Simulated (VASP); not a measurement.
# PbS2 (Pnnm) in VASP: further runs

PbS2 is run at these levels: PBEsol, r2SCAN+rVV10; tasks: single point.

All numbers are computed with VASP 6.6.1; they aren't measurements. Logs are shortened: lines on timing, memory, paths and dates and some standing lists are left out, and cuts for length are marked.

## Step 1: The cell of the first run

Symmetry: Pnnm, No. 58, orthorhombic system. The conventional cell has a = 5.385 Å, b = 6.969 Å, c = 4.367 Å, α = 90.00°, β = 90.00°, γ = 90.00°. Pb (site symmetry 2/m) has 6 S at 2.94 to 2.96 Å within 3.9 Å. Within 2.8 Å of S (site symmetry m) lie 1 S at 2.08 Å.

## Step 2: Single point, PBEsol

INCAR

```
ALGO = Normal
EDIFF = 1E-6
ENCUT = 520
GGA = PS
ISIF = 2
ISMEAR = -1
LASPH = T
LCHARG = T
LELF = T
LREAL = F
LVHAR = T
LWAVE = F
NBANDS = 35
NELM = 100
PREC = Accurate
SIGMA = 0.03
```

KPOINTS

```
k-points
0
Gamma
  4 4 6
```

POSCAR

```
PbS2
1.0
    5.3845595214      0.0000000000      0.0000000000
    0.0000000000      6.9692939604      0.0000000000
    0.0000000000      0.0000000000      4.3665498679
Pb S
2 4
Direct
    0.5000000000      0.5000000000      0.5000000000
    0.0000000000      0.0000000000      0.0000000000
    0.6490211599      0.0946657378      0.5000000000
    0.3509788401      0.9053342622      0.5000000000
    0.1490211599      0.4053342622      0.0000000000
    0.8509788401      0.5946657378      0.0000000000
```

Potentials or basis: VASP PAW PBE potentials, release 64 (Pb_d, S).

The run is started by

```
$ cat potpaw_PBE.64/Pb_d/POTCAR potpaw_PBE.64/S/POTCAR > POTCAR
$ mpirun -np 1 vasp_std > vasp.out
```

OUTCAR:

```text
EDIFF = 1E-6
   ENCUT = 520
   GGA = PS
   ISIF = 2
   ISMEAR = -1
   LASPH = T
   LREAL = F
   NELM = 100
   PREC = Accurate

 ion  position               nearest neighbor table
   1  0.500  0.500  0.500-   3 2.94   4 2.94   5 2.96   6 2.96   5 2.96   6 2.96
   2  0.000  0.000  0.000-   5 2.94   6 2.94   3 2.96   4 2.96   3 2.96   4 2.96
   3  0.649  0.095  0.500-   4 2.08   1 2.94   2 2.96   2 2.96
   4  0.351  0.905  0.500-   3 2.08   1 2.94   2 2.96   2 2.96
   5  0.149  0.405  0.000-   6 2.08   2 2.94   1 2.96   1 2.96
   6  0.851  0.595  0.000-   5 2.08   2 2.94   1 2.96   1 2.96

  LATTYP: Found a simple orthorhombic cell.
 ALAT       =     4.3665498679
 B/A-ratio  =     1.2331382177
 C/A-ratio  =     1.5960642089

  Lattice vectors:

 A1 = (   0.0000000000,   0.0000000000,   4.3665498679)
 A2 = (   5.3845595214,   0.0000000000,   0.0000000000)
 A3 = (   0.0000000000,   6.9692939604,   0.0000000000)

Analysis of symmetry for initial positions (statically):
=====================================================================
 Subroutine PRICEL returns:
 Original cell was already a primitive cell.

 Routine SETGRP: Setting up the symmetry group for a
 simple orthorhombic supercell.

 Subroutine GETGRP returns: Found  8 space group operations
 (whereof  4 operations were pure point group operations)
 out of a pool of  8 trial point group operations.

The static configuration has the point symmetry C_2h.
 The point group associated with its full space group is D_2h.

Analysis of symmetry for dynamics (positions and initial velocities):
=====================================================================
 Subroutine PRICEL returns:
 Original cell was already a primitive cell.

 Routine SETGRP: Setting up the symmetry group for a
 simple orthorhombic supercell.

 Subroutine GETGRP returns: Found  8 space group operations
 (whereof  4 operations were pure point group operations)
 out of a pool of  8 trial point group operations.

The dynamic configuration has the point symmetry C_2h.
 The point group associated with its full space group is D_2h.

 Subroutine INISYM returns: Found  8 space group operations
 (whereof  4 operations are pure point group operations),
 and found     1 'primitive' translations

----------------------------------------------------------------------------------------

                                     Primitive cell

  volume of cell :     163.8617

  direct lattice vectors                    reciprocal lattice vectors
     5.384559521  0.000000000  0.000000000     0.185716212  0.000000000  0.000000000
     0.000000000  6.969293960  0.000000000     0.000000000  0.143486558  0.000000000
     0.000000000  0.000000000  4.366549868     0.000000000  0.000000000  0.229013759

  length of vectors
     5.384559521  6.969293960  4.366549868     0.185716212  0.143486558  0.229013759

  position of ions in fractional coordinates (direct lattice)
     0.500000000  0.500000000  0.500000000
     0.000000000  0.000000000  0.000000000
     0.649021160  0.094665738  0.500000000
     0.350978840  0.905334262  0.500000000
     0.149021160  0.405334262  0.000000000
     0.850978840  0.594665738  0.000000000

  ion indices of the primitive-cell ions
   primitive index   ion index
                 1           1
                 2           2
                 3           3
                 4           4
                 5           5
                 6           6

----------------------------------------------------------------------------------------

 KPOINTS: k-points

Automatic generation of k-mesh.
 Grid dimensions read from file:
 generate k-points for:    4    4    6

 Generating k-lattice:

  Cartesian coordinates                     Fractional coordinates (reciprocal lattice)
     0.046429053  0.000000000  0.000000000     0.250000000  0.000000000  0.000000000
     0.000000000  0.035871639  0.000000000     0.000000000  0.250000000  0.000000000
     0.000000000  0.000000000  0.038168960     0.000000000  0.000000000  0.166666667

  Length of vectors
     0.046429053  0.035871639  0.038168960

  Shift w.r.t. Gamma in fractional coordinates (k-lattice)
     0.000000000  0.000000000  0.000000000

 Subroutine IBZKPT returns following result:
 ===========================================

 Found     36 irreducible k-points:

 Following reciprocal coordinates:
            Coordinates               Weight
  0.000000  0.000000  0.000000      1.000000
  0.250000  0.000000  0.000000      2.000000
  0.500000  0.000000  0.000000      1.000000
  0.000000  0.250000  0.000000      2.000000
  0.250000  0.250000  0.000000      4.000000
  0.500000  0.250000  0.000000      2.000000
[... 16 lines left out ...]
  0.250000  0.250000  0.333333      8.000000
  0.500000  0.250000  0.333333      4.000000
 [... further k-points ...]
   k-points           NKPTS =     36   k-points in BZ     NKDIM =     36   number of bands    NBANDS=     35
   number of dos      NEDOS =    301   number of ions     NIONS =      6
   total plane-waves  NPLWV =  69120
   dimension x,y,z NGX =    40 NGY =   54 NGZ =   32
   dimension x,y,z NGXF=    80 NGYF=  108 NGZF=   64
   ions per type =               2   4
   NGX,Y,Z   is equivalent  to a cutoff of  12.35, 12.88, 12.18 a.u.
   NGXF,Y,Z  is equivalent  to a cutoff of  24.70, 25.76, 24.37 a.u.
 SYSTEM =  unknown system
   PREC   = accura    normal or accurate (medium, high low for compatibility)
   ISTART =      0    job   : 0-new  1-cont  2-samecut
   ICHARG =      2    charge: 1-file 2-atom 10-const
   ISPIN  =      1    spin polarized calculation?
   LNONCOLLINEAR =      F non collinear calculations
   LSORBIT =      F    spin-orbit coupling
   LASPH  =      T    aspherical Exc in radial PAW
   ENCUT  =  520.0 eV  38.22 Ry    6.18 a.u.  10.01 12.96  8.12*2*pi/ulx,y,z
   NELM   =    100;   NELMIN=  2; NELMDL= -5     # of ELM steps
   EDIFF  = 0.1E-05   stopping-criterion for ELM
   LREAL  =      F    real-space projection
   EDIFFG = 0.1E-04   stopping-criterion for IOM
   NSW    =      0    number of steps for IOM
   IBRION =     -1    ionic relax: 0-MD 1-quasi-New 2-CG
   NFREE  =      0    steps in history (QN), initial steepest desc. (CG)
   ISIF   =      2    stress and relaxation
   ISYM   =      2    0-nonsym 1-usesym 2-fastsym
   POTIM  = 0.5000    time-step for ionic-motion
   TEBEG  =    0.0;   TEEND  =   0.0 temperature during run
   PSTRESS=    0.0 pullay stress
   NELECT =      52.0000    total number of electrons
   NUPDOWN=      -1.0000    fix difference up-down
   EMIN   =  10.00;   EMAX   =-10.00  energy-range for DOS
   EFERMI =   0.00;   METHOD = LEGACY
   ISMEAR =    -1;   SIGMA  =   0.03  broadening in eV -4-tet -1-fermi 0-gaus
   EFERMI_NEDOS =   21; number of points for ismear=-14 and -15
   IALGO  =     38    algorithm
   IMIX   =      4    mixing-type and parameters
     AMIX     =   0.40;   BMIX     =  1.00
     AMIX_MAG =   1.60;   BMIX_MAG =  1.00
  volume/ion in A,a.u.               =      27.31       184.30
  Fermi-wavevector in a.u.,A,eV,Ry     =   1.116649  2.110161 16.965183  1.246906
  Thomas-Fermi vector in A             =   2.253265
   LORBIT       =      0    0 simple, 1 ext, 2 COOP (PROOUT), +10 PAW based schemes
   GGA     = PS    functional components
   LHFCALC =     F    Hartree Fock is set to
   AEXX    =    0.0000 exact exchange contribution
   IVDW    =     0    specifies the selected vdW correction
   LEPSILON=     F    determine dielectric tensor
   LRPA    =     F    only Hartree local field effects (RPA)
 non-spin polarized calculation
  energy-cutoff  :      520.00
  volume of cell :      163.86
 maximum number of plane-waves:      4456
   NGX = 21   NGY = 25   NGZ = 17

 number of electron      51.9999989 magnetization

 Free energy of the ion-electron system (eV)
  ---------------------------------------------------
  ext. energy  EPLUGINS =         0.00000000
  ---------------------------------------------------
  free energy    TOTEN  =       -27.07416117 eV

  energy without entropy =      -27.07415662  energy(sigma->0) =      -27.07415890

 E-fermi :   4.9856     XC(G=0):  -9.1182

 val. band max:        4.7275196896   @ k =   0.5000   0.0000   0.5000
 cond. band min:       5.2432639922   @ k =   0.5000   0.0000   0.0000
 fundamental gap:      0.5157443026
 Fermi energy:         4.9856487374

 k-point     1 :       0.0000    0.0000    0.0000
  band No.  band energies     occupation
      1     -12.4751      2.00000
      2     -12.3573      2.00000
      3     -12.3508      2.00000
      4     -12.3378      2.00000
      5     -12.3367      2.00000
      6     -12.3315      2.00000
[... 27 lines left out ...]
     34       9.0400      0.00000
     35       9.8129      0.00000

 k-point     2 :       0.2500    0.0000    0.0000
  band No.  band energies     occupation
      1     -12.4510      2.00000
      2     -12.3672      2.00000
      3     -12.3480      2.00000
      4     -12.3380      2.00000
      5     -12.3376      2.00000
      6     -12.3335      2.00000
[... 27 lines left out ...]
     34       9.2346      0.00000
     35       9.7857      0.00000

 k-point     3 :       0.5000    0.0000    0.0000
  band No.  band energies     occupation
      1     -12.4020      2.00000
      2     -12.4020      2.00000
      3     -12.3419      2.00000
      4     -12.3419      2.00000
      5     -12.3369      2.00000
      6     -12.3369      2.00000
[... 27 lines left out ...]
     34       7.9130      0.00000
     35      10.7071      0.00000
[... 723 lines left out ...]
 k-point    23 :       0.2500    0.2500    0.3333
  band No.  band energies     occupation
      1     -12.4265      2.00000
      2     -12.3995      2.00000
      3     -12.3682      2.00000
      4     -12.3479      2.00000
      5     -12.3381      2.00000
      6     -12.3348      2.00000
[... 27 lines left out ...]
     34       9.0464      0.00000
     35      10.2264      0.00000

 k-point    24 :       0.5000    0.2500    0.3333
  band No.  band energies     occupation
      1     -12.4340      2.00000
      2     -12.4340      2.00000
      3     -12.3569      2.00000
      4     -12.3569      2.00000
      5     -12.3348      2.00000
      6     -12.3348      2.00000
[... 27 lines left out ...]
     34       8.6476      0.00000
     35      10.2864      0.00000

 [... further k-points ...]
[... 5 lines left out ...]
  --------------------------------------------------------------------------------------
  -------------------------------------------------------------------------------------
  Total       -0.2461828     -0.1218500     -0.0265266      0.0000000      0.0000000      0.0000000
  in kB       -2.4070818     -1.1914031     -0.2593671      0.0000000      0.0000000      0.0000000
  external PRESSURE =      -1.2859507 kB  Pullay stress =       0.0000000 kB

 VOLUME and BASIS-vectors are now :
 -----------------------------------------------------------------------------
  energy-cutoff  :      520.00
  volume of cell :      163.86
      direct lattice vectors                 reciprocal lattice vectors
     5.384559521  0.000000000  0.000000000     0.185716212  0.000000000  0.000000000
     0.000000000  6.969293960  0.000000000     0.000000000  0.143486558  0.000000000
     0.000000000  0.000000000  4.366549868     0.000000000  0.000000000  0.229013759

 POSITION                                       TOTAL-FORCE (eV/Angst)
 -----------------------------------------------------------------------------------
      2.69228      3.48465      2.18327         0.000000      0.000000      0.000000
      0.00000      0.00000      0.00000         0.000000      0.000000      0.000000
      3.49469      0.65975      2.18327        -0.067029     -0.058754      0.000000
      1.88987      6.30954      2.18327         0.067029      0.058754      0.000000
      0.80241      2.82489      0.00000        -0.067029      0.058754      0.000000
      4.58215      4.14440      0.00000         0.067029     -0.058754     -0.000000
 -----------------------------------------------------------------------------------
    total drift:                               -0.000000      0.000000      0.000000

  FREE ENERGIE OF THE ION-ELECTRON SYSTEM (eV)
  ---------------------------------------------------
  free  energy   TOTEN  =       -27.0741611738 eV

  energy  without entropy=      -27.0741566230  energy(sigma->0) =      -27.07415890
```

It took 2.2 min on 1 thread of Intel Xeon Platinum 8488C (Sapphire Rapids), shared host; peak memory 0.34 GiB.

Results:

| Quantity | Value |
| --- | --- |
| Free energy | -27.0742 eV |
| Pressure | -0.1 GPa |
| Largest force | 0.089 eV/Å |
| Band gap on the k mesh | 0.52 eV (least direct gap 0.82 eV) |

Forces in eV/Å, atoms in the order of the input:
```
Pb   0.000  0.000  0.000
Pb   0.000  0.000  0.000
S   -0.067 -0.059  0.000
S    0.067  0.059  0.000
S   -0.067  0.059  0.000
S    0.067 -0.059  0.000
```

Caveat: the PAW data sets were made with another functional, which shifts forces and pressure a little; spin-orbit coupling is left out, which moves the levels of the heavy elements. A k mesh can miss the band edges.

## Step 3: Single point, r2SCAN+rVV10

This run uses another cell than the first one, of 27.54 Å³/atom.

POSCAR

```
PbS2
1.0
    5.3740792587      0.0000000000      0.0000000000
    0.0000000000      7.0580348843      0.0000000000
    0.0000000000      0.0000000000      4.3569792908
Pb S
2 4
Direct
    0.5000000000      0.5000000000      0.5000000000
    0.0000000000      0.0000000000      0.0000000000
    0.6454002077      0.0970626014      0.5000000000
    0.3545997923      0.9029373986      0.5000000000
    0.1454002077      0.4029373986      0.0000000000
    0.8545997923      0.5970626014      0.0000000000
```

INCAR.step1

```
ALGO = Normal
EDIFF = 1E-4
ENCUT = 520
GGA = PE
ISMEAR = -1
LASPH = True
LCHARG = False
LREAL = False
LWAVE = True
NBANDS = 35
NELM = 100
PREC = Accurate
SIGMA = 0.03
```

INCAR.step2

```
ALGO = Normal
BPARAM = 11.95
CPARAM = 0.0093
EDIFF = 1E-6
ENCUT = 520
ISIF = 2
ISMEAR = -1
ISTART = 1
IVDW_NL = 2
LASPH = True
LCHARG = True
LELF = True
LMIXTAU = True
LREAL = False
LUSE_VDW = True
LVHAR = True
LWAVE = False
METAGGA = R2SCAN
NBANDS = 35
NELM = 100
PREC = Accurate
SIGMA = 0.03
```

KPOINTS

```
k-points
0
Gamma
  6 4 6
```

Potentials or basis: VASP PAW PBE potentials, release 64 (Pb_d, S).

The run is started by

```
$ cat potpaw_PBE.64/Pb_d/POTCAR potpaw_PBE.64/S/POTCAR > POTCAR
$ cp INCAR.step1 INCAR
$ mpirun -np 1 vasp_std > vasp.out
$ cp INCAR.step2 INCAR
$ mpirun -np 1 vasp_std > vasp.out
```

OUTCAR:

```text
BPARAM = 11.95
   EDIFF = 1E-6
   ENCUT = 520
   ISIF = 2
   ISMEAR = -1
   ISTART = 1
   IVDW_NL = 2
   LASPH = True
   LREAL = False
   METAGGA = R2SCAN
   NELM = 100
   PREC = Accurate

 ion  position               nearest neighbor table
   1  0.500  0.500  0.500-   3 2.95   4 2.95   5 2.97   6 2.97   5 2.97   6 2.97
   2  0.000  0.000  0.000-   5 2.95   6 2.95   3 2.97   4 2.97   3 2.97   4 2.97
   3  0.645  0.097  0.500-   4 2.08   1 2.95   2 2.97   2 2.97
   4  0.355  0.903  0.500-   3 2.08   1 2.95   2 2.97   2 2.97
   5  0.145  0.403  0.000-   6 2.08   2 2.95   1 2.97   1 2.97
   6  0.855  0.597  0.000-   5 2.08   2 2.95   1 2.97   1 2.97

  LATTYP: Found a simple orthorhombic cell.
 ALAT       =     4.3569792908
 B/A-ratio  =     1.2334415429
 C/A-ratio  =     1.6199376709

  Lattice vectors:

 A1 = (   0.0000000000,   0.0000000000,   4.3569792908)
 A2 = (   5.3740792587,   0.0000000000,   0.0000000000)
 A3 = (   0.0000000000,   7.0580348843,   0.0000000000)

Analysis of symmetry for initial positions (statically):
=====================================================================
 Subroutine PRICEL returns:
[... 179 lines left out ...]
  free energy    TOTEN  =      -145.31764470 eV

  energy without entropy =     -145.31764450  energy(sigma->0) =     -145.31764460

 E-fermi :   4.8755     XC(G=0):  -9.4934

 val. band max:        4.5389635505   @ k =   0.0000   0.0000   0.0000
 cond. band min:       5.2280423718   @ k =   0.5000   0.0000   0.0000
 fundamental gap:      0.6890788212
 Fermi energy:         4.8755428060

 k-point     1 :       0.0000    0.0000    0.0000
  band No.  band energies     occupation
      1     -13.2998      2.00000
      2     -13.1774      2.00000
      3     -13.1679      2.00000
      4     -13.1527      2.00000
      5     -13.1519      2.00000
      6     -13.1462      2.00000
[... 901 lines left out ...]
     34       8.3443      0.00000
     35      11.4138      0.00000

 [... further k-points ...]
[... 5 lines left out ...]
  --------------------------------------------------------------------------------------
  -------------------------------------------------------------------------------------
  Total       -0.1635600     -0.1115316      0.0425173      0.0000000      0.0000000      0.0000000
  in kB       -1.5856754     -1.0812727      0.4121952      0.0000000      0.0000000      0.0000000
  external PRESSURE =      -0.7515843 kB  Pullay stress =       0.0000000 kB

 VOLUME and BASIS-vectors are now :
 -----------------------------------------------------------------------------
  energy-cutoff  :      520.00
  volume of cell :      165.26
      direct lattice vectors                 reciprocal lattice vectors
     5.374079259  0.000000000  0.000000000     0.186078387  0.000000000  0.000000000
     0.000000000  7.058034884  0.000000000     0.000000000  0.141682496  0.000000000
     0.000000000  0.000000000  4.356979291     0.000000000  0.000000000  0.229516813

 POSITION                                       TOTAL-FORCE (eV/Angst)
 -----------------------------------------------------------------------------------
      2.68704      3.52902      2.17849         0.000000      0.000000      0.000000
      0.00000      0.00000      0.00000         0.000000      0.000000      0.000000
      3.46843      0.68507      2.17849        -0.079085     -0.066794      0.000000
      1.90565      6.37296      2.17849         0.079085      0.066794     -0.000000
      0.78139      2.84395      0.00000        -0.079085      0.066794      0.000000
      4.59269      4.21409      0.00000         0.079085     -0.066794      0.000000
 -----------------------------------------------------------------------------------
    total drift:                               -0.000000      0.000000     -0.000000

  FREE ENERGIE OF THE ION-ELECTRON SYSTEM (eV)
  ---------------------------------------------------
  free  energy   TOTEN  =      -145.3176446986 eV

  energy  without entropy=     -145.3176444995  energy(sigma->0) =     -145.31764460
```

Wall time 11 min (1 thread of Intel Xeon Platinum 8488C (Sapphire Rapids), shared host); peak memory 0.66 GiB.

What came out:

```
Free energy            : -145.3176 eV
Pressure               : -0.1 GPa
Largest force          : 0.104 eV/Å
Band gap on the k mesh : 0.69 eV (least direct gap 1.18 eV)
```

Forces on the atoms (eV/Å):
```
Pb   0.000  0.000  0.000
Pb   0.000  0.000  0.000
S   -0.079 -0.067  0.000
S    0.079  0.067  0.000
S   -0.079  0.067  0.000
S    0.079 -0.067  0.000
```

Levels at points of the mesh, in eV from the valence-band top:
| k point | band 23 | band 24 | band 25 | band 26 | band 27 | band 28 | band 29 | band 30 |
| --- | --- | --- | --- | --- | --- | --- | --- | --- |
| (0.00, 0.00, 0.00) | -1.47 | -1.22 | -0.96 | 0.00 | 1.43 | 1.72 | 1.79 | 2.53 |
| (0.50, 0.00, 0.00) | -1.99 | -1.99 | -1.20 | -1.20 | 0.69 | 0.69 | 2.94 | 2.94 |
| (0.00, 0.50, 0.00) | -1.74 | -1.74 | -1.09 | -1.09 | 1.66 | 1.66 | 2.82 | 2.82 |
| (0.50, 0.50, 0.00) | -2.52 | -2.52 | -2.13 | -2.13 | 1.29 | 1.29 | 2.31 | 2.31 |
| (0.00, 0.00, 0.50) | -2.75 | -2.75 | -1.72 | -1.72 | 1.10 | 1.10 | 3.47 | 3.47 |
| (0.50, 0.00, 0.50) | -1.23 | -1.23 | -0.07 | -0.07 | 1.18 | 1.18 | 2.83 | 2.83 |
| (0.00, 0.50, 0.50) | -3.00 | -3.00 | -2.98 | -2.98 | 2.09 | 2.09 | 2.22 | 2.22 |
| (0.50, 0.50, 0.50) | -2.10 | -2.10 | -0.91 | -0.91 | 1.89 | 1.89 | 2.98 | 2.98 |

Caveat: the PAW data sets were made with another functional, which shifts forces and pressure a little; spin-orbit coupling is left out, which moves the levels of the heavy elements. A k mesh can miss the band edges.
